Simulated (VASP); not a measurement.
# BN (Qingsongite) (F-43m) in VASP: notebook, part 2 of 2

VASP 6.6.1. Earlier steps stand in the parts before.

**5. Single point, r2SCAN**

POSCAR reads:

```
BN
1.0
    0.0000000000      1.8048245542      1.8048245542
    1.8048245542      0.0000000000      1.8048245542
    1.8048245542      1.8048245542      0.0000000000
B N
1 1
Direct
    0.0000000000      0.0000000000      0.0000000000
    0.2500000000      0.2500000000      0.2500000000
```

INCAR.step1 reads:

```
PREC = Accurate ; ENCUT = 660
ISMEAR = 0 ; SIGMA = 0.01
LREAL = False ; LASPH = True
NELM = 120 ; NBANDS = 11
GGA = PE ; ALGO = Normal
EDIFF = 1E-5 ; LWAVE = True
LCHARG = False ; GGA_COMPAT = False
```

INCAR.step2 reads:

```
PREC = Accurate ; ENCUT = 660
EDIFF = 1E-6 ; ISMEAR = 0
SIGMA = 0.01 ; LREAL = False
LASPH = True ; NELM = 120
ALGO = Normal ; ISIF = 2
LWAVE = False ; LCHARG = False
METAGGA = R2SCAN ; LMIXTAU = True
NBANDS = 11 ; ISTART = 1
GGA_COMPAT = False
```

KPOINTS reads:

```
Automatic mesh
0
Gamma
  6 6 6
```

Potentials or basis: VASP PAW PBE potentials, release 64 (B, N).

Run with:

```bash
cat potpaw_PBE.64/B/POTCAR potpaw_PBE.64/N/POTCAR > POTCAR
cp INCAR.step1 INCAR
mpirun -np 1 vasp_std > vasp.out
cp INCAR.step2 INCAR
mpirun -np 1 vasp_std > vasp.out
```

OUTCAR:

```text
PREC = Accurate
   ENCUT = 660
   EDIFF = 1E-6
   ISMEAR = 0
   LREAL = False
   LASPH = True
   NELM = 120
   ISIF = 2
   METAGGA = R2SCAN
   ISTART = 1

 ion  position               nearest neighbor table
   1  0.000  0.000  0.000-   2 1.56   2 1.56   2 1.56   2 1.56
   2  0.250  0.250  0.250-   1 1.56   1 1.56   1 1.56   1 1.56

  LATTYP: Found a face centered cubic cell.
 ALAT       =     3.6096491084

  Lattice vectors:

 A1 = (   0.0000000000,   1.8048245542,   1.8048245542)
 A2 = (   1.8048245542,   0.0000000000,   1.8048245542)
 A3 = (   1.8048245542,   1.8048245542,   0.0000000000)

Analysis of symmetry for initial positions (statically):
=====================================================================
 Subroutine PRICEL returns:
 Original cell was already a primitive cell.

 Routine SETGRP: Setting up the symmetry group for a
 face centered cubic supercell.

 Subroutine GETGRP returns: Found 24 space group operations
 (whereof 24 operations were pure point group operations)
 out of a pool of 48 trial point group operations.

The static configuration has the point symmetry T_d .

Analysis of symmetry for dynamics (positions and initial velocities):
=====================================================================
 Subroutine PRICEL returns:
 Original cell was already a primitive cell.

 Routine SETGRP: Setting up the symmetry group for a
 face centered cubic supercell.

 Subroutine GETGRP returns: Found 24 space group operations
 (whereof 24 operations were pure point group operations)
 out of a pool of 48 trial point group operations.

The dynamic configuration has the point symmetry T_d .

 Subroutine INISYM returns: Found 24 space group operations
 (whereof 24 operations are pure point group operations),
 and found     1 'primitive' translations

----------------------------------------------------------------------------------------

                                     Primitive cell

  volume of cell :      11.7580

  direct lattice vectors                    reciprocal lattice vectors
     0.000000000  1.804824554  1.804824554    -0.277035238  0.277035238  0.277035238
     1.804824554  0.000000000  1.804824554     0.277035238 -0.277035238  0.277035238
     1.804824554  1.804824554  0.000000000     0.277035238  0.277035238 -0.277035238

  length of vectors
     2.552407362  2.552407362  2.552407362     0.479839108  0.479839108  0.479839108

  position of ions in fractional coordinates (direct lattice)
     0.000000000  0.000000000  0.000000000
     0.250000000  0.250000000  0.250000000

  ion indices of the primitive-cell ions
   primitive index   ion index
                 1           1
                 2           2

----------------------------------------------------------------------------------------

 KPOINTS: Automatic mesh

Automatic generation of k-mesh.
 Grid dimensions read from file:
 generate k-points for:    6    6    6

 Generating k-lattice:

  Cartesian coordinates                     Fractional coordinates (reciprocal lattice)
    -0.046172540  0.046172540  0.046172540     0.166666667  0.000000000  0.000000000
     0.046172540 -0.046172540  0.046172540     0.000000000  0.166666667  0.000000000
     0.046172540  0.046172540 -0.046172540     0.000000000  0.000000000  0.166666667

  Length of vectors
     0.079973185  0.079973185  0.079973185

  Shift w.r.t. Gamma in fractional coordinates (k-lattice)
     0.000000000  0.000000000  0.000000000

 Subroutine IBZKPT returns following result:
 ===========================================

 Found     16 irreducible k-points:

 Following reciprocal coordinates:
            Coordinates               Weight
  0.000000  0.000000  0.000000      1.000000
  0.166667  0.000000  0.000000      8.000000
  0.333333  0.000000  0.000000      8.000000
  0.500000  0.000000  0.000000      4.000000
  0.166667  0.166667  0.000000      6.000000
  0.333333  0.166667  0.000000     24.000000
[... 8 lines left out ...]
 -0.333333  0.333333  0.166667     24.000000
 -0.333333  0.500000  0.166667     12.000000
   k-points           NKPTS =     16   k-points in BZ     NKDIM =     16   number of bands    NBANDS=     11
   number of dos      NEDOS =    301   number of ions     NIONS =      2
   total plane-waves  NPLWV =  13824
   dimension x,y,z NGX =    24 NGY =   24 NGZ =   24
   dimension x,y,z NGXF=    48 NGYF=   48 NGZF=   48
   ions per type =               1   1
   NGX,Y,Z   is equivalent  to a cutoff of  15.63, 15.63, 15.63 a.u.
   NGXF,Y,Z  is equivalent  to a cutoff of  31.26, 31.26, 31.26 a.u.
 SYSTEM =  unknown system
   PREC   = accura    normal or accurate (medium, high low for compatibility)
   ISTART =      1    job   : 0-new  1-cont  2-samecut
   ICHARG =      0    charge: 1-file 2-atom 10-const
   ISPIN  =      1    spin polarized calculation?
   LNONCOLLINEAR =      F non collinear calculations
   LSORBIT =      F    spin-orbit coupling
   LASPH  =      T    aspherical Exc in radial PAW
   ENCUT  =  660.0 eV  48.51 Ry    6.96 a.u.   5.35  5.35  5.35*2*pi/ulx,y,z
   NELM   =    120;   NELMIN=  2; NELMDL=  0     # of ELM steps
   EDIFF  = 0.1E-05   stopping-criterion for ELM
   LREAL  =      F    real-space projection
   EDIFFG = 0.1E-04   stopping-criterion for IOM
   NSW    =      0    number of steps for IOM
   IBRION =     -1    ionic relax: 0-MD 1-quasi-New 2-CG
   NFREE  =      0    steps in history (QN), initial steepest desc. (CG)
   ISIF   =      2    stress and relaxation
   ISYM   =      2    0-nonsym 1-usesym 2-fastsym
   POTIM  = 0.5000    time-step for ionic-motion
   TEBEG  =    0.0;   TEEND  =   0.0 temperature during run
   PSTRESS=    0.0 pullay stress
   NELECT =       8.0000    total number of electrons
   NUPDOWN=      -1.0000    fix difference up-down
   EMIN   =  10.00;   EMAX   =-10.00  energy-range for DOS
   EFERMI =   0.00;   METHOD = LEGACY
   ISMEAR =     0;   SIGMA  =   0.01  broadening in eV -4-tet -1-fermi 0-gaus
   EFERMI_NEDOS =   21; number of points for ismear=-14 and -15
   IALGO  =     38    algorithm
   IMIX   =      4    mixing-type and parameters
     AMIX     =   0.40;   BMIX     =  1.00
     AMIX_MAG =   1.60;   BMIX_MAG =  1.00
  volume/ion in A,a.u.               =       5.88        39.67
  Fermi-wavevector in a.u.,A,eV,Ry     =   1.439881  2.720980 28.208365  2.073256
  Thomas-Fermi vector in A             =   2.558687
   LORBIT       =      0    0 simple, 1 ext, 2 COOP (PROOUT), +10 PAW based schemes
   METAGGA = R2SCAN    functional components
   LHFCALC =     F    Hartree Fock is set to
   AEXX    =    0.0000 exact exchange contribution
   IVDW    =     0    specifies the selected vdW correction
   LEPSILON=     F    determine dielectric tensor
   LRPA    =     F    only Hartree local field effects (RPA)
 non-spin polarized calculation
 Gauss-broadening in eV      SIGMA  =   0.01
  energy-cutoff  :      660.00
  volume of cell :       11.76
 maximum number of plane-waves:       464
 NGX is ok and might be reduce to    24
   NGX = 11   NGY = 11   NGZ = 11

 number of electron       8.0000000 magnetization

 Free energy of the ion-electron system (eV)
  ---------------------------------------------------
  ext. energy  EPLUGINS =         0.00000000
  ---------------------------------------------------
  free energy    TOTEN  =       -19.17082031 eV

  energy without entropy =      -19.17082031  energy(sigma->0) =      -19.17082031

 E-fermi :   7.4582     XC(G=0): -13.6687

 val. band max:        7.2989751507   @ k =   0.0000   0.0000   0.0000
 cond. band min:      12.2792822447   @ k =   0.5000   0.5000   0.0000
 fundamental gap:      4.9803070940
 Fermi energy:         7.4581944519

 k-point     1 :       0.0000    0.0000    0.0000
  band No.  band energies     occupation
      1     -14.0443      2.00000
      2       7.2990      2.00000
      3       7.2990      2.00000
      4       7.2990      2.00000
      5      16.8452      0.00000
      6      16.8452      0.00000
      7      16.8452      0.00000
      8      18.4387      0.00000
      9      33.5176      0.00000
     10      36.0933      0.00000
     11      36.0933      0.00000
[... 197 lines left out ...]
 k-point    16 :      -0.3333    0.5000    0.1667
  band No.  band energies     occupation
      1      -8.0843      2.00000
      2      -1.2943      2.00000
      3       0.8334      2.00000
      4       0.9378      2.00000
      5      15.7278      0.00000
      6      20.0980      0.00000
      7      23.5180      0.00000
      8      25.3017      0.00000
      9      28.3011      0.00000
     10      34.7704      0.00000
     11      39.0338      0.00000

------------------------ aborting loop because EDIFF is reached ----------------------------------------

  FORCE on cell =-STRESS in cart. coord.  units (eV):
  Direction    XX          YY          ZZ          XY          YZ          ZX
  --------------------------------------------------------------------------------------
  -------------------------------------------------------------------------------------
  Total        0.0916379      0.0916379      0.0916379      0.0000000      0.0000000     -0.0000000
  in kB       12.4867879     12.4867879     12.4867879      0.0000000      0.0000000     -0.0000000
  external PRESSURE =      12.4867879 kB  Pullay stress =       0.0000000 kB

 VOLUME and BASIS-vectors are now :
 -----------------------------------------------------------------------------
  energy-cutoff  :      660.00
  volume of cell :       11.76
      direct lattice vectors                 reciprocal lattice vectors
     0.000000000  1.804824554  1.804824554    -0.277035238  0.277035238  0.277035238
     1.804824554  0.000000000  1.804824554     0.277035238 -0.277035238  0.277035238
     1.804824554  1.804824554  0.000000000     0.277035238  0.277035238 -0.277035238

 POSITION                                       TOTAL-FORCE (eV/Angst)
 -----------------------------------------------------------------------------------
      0.00000      0.00000      0.00000        -0.000000     -0.000000     -0.000000
      0.90241      0.90241      0.90241         0.000000      0.000000      0.000000
 -----------------------------------------------------------------------------------
    total drift:                                0.000000      0.000000      0.000000

  FREE ENERGIE OF THE ION-ELECTRON SYSTEM (eV)
  ---------------------------------------------------
  free  energy   TOTEN  =       -19.1708203072 eV

  energy  without entropy=      -19.1708203072  energy(sigma->0) =      -19.17082031
```

Run time: 7.6 s. Hardware: 1 thread of Intel Xeon 6975P-C (Granite Rapids), shared host; peak memory 0.13 GiB.

What came out:

| Property | Result |
| --- | --- |
| Free energy | -19.1708 eV |
| Pressure | 1.2 GPa |
| Band gap on the k mesh | 4.98 eV, indirect (least direct gap 9.55 eV) |

Caveat: the k points lie up to 0.50 Å⁻¹ apart; the PAW data sets were made with another functional, which shifts forces and pressure a little.

**6. Overview**

```csv
level,potentials or basis,k mesh,cutoff (eV),gap on the mesh (eV),pressure (GPa)
LDA,"VASP PAW LDA potentials, release 64 (B, N)",4 × 4 × 4,600,4.32,-8.0
PBEsol,"VASP PAW PBE potentials, release 64 (B, N)",4 × 4 × 4,600,4.25,-0.3
r2SCAN,"VASP PAW PBE potentials, release 64 (B, N)",6 × 6 × 6,660,4.98,1.2
```

Alike in all rows: task single point; no spin polarisation; cell as given; smearing gaussian 0.01 eV.

Caveats: all runs use coarse meshes; the PAW data sets were made with another functional, which shifts forces and pressure a little (some runs).

Total energies depend on the potentials used, so only differences within one code and one set of settings carry meaning.
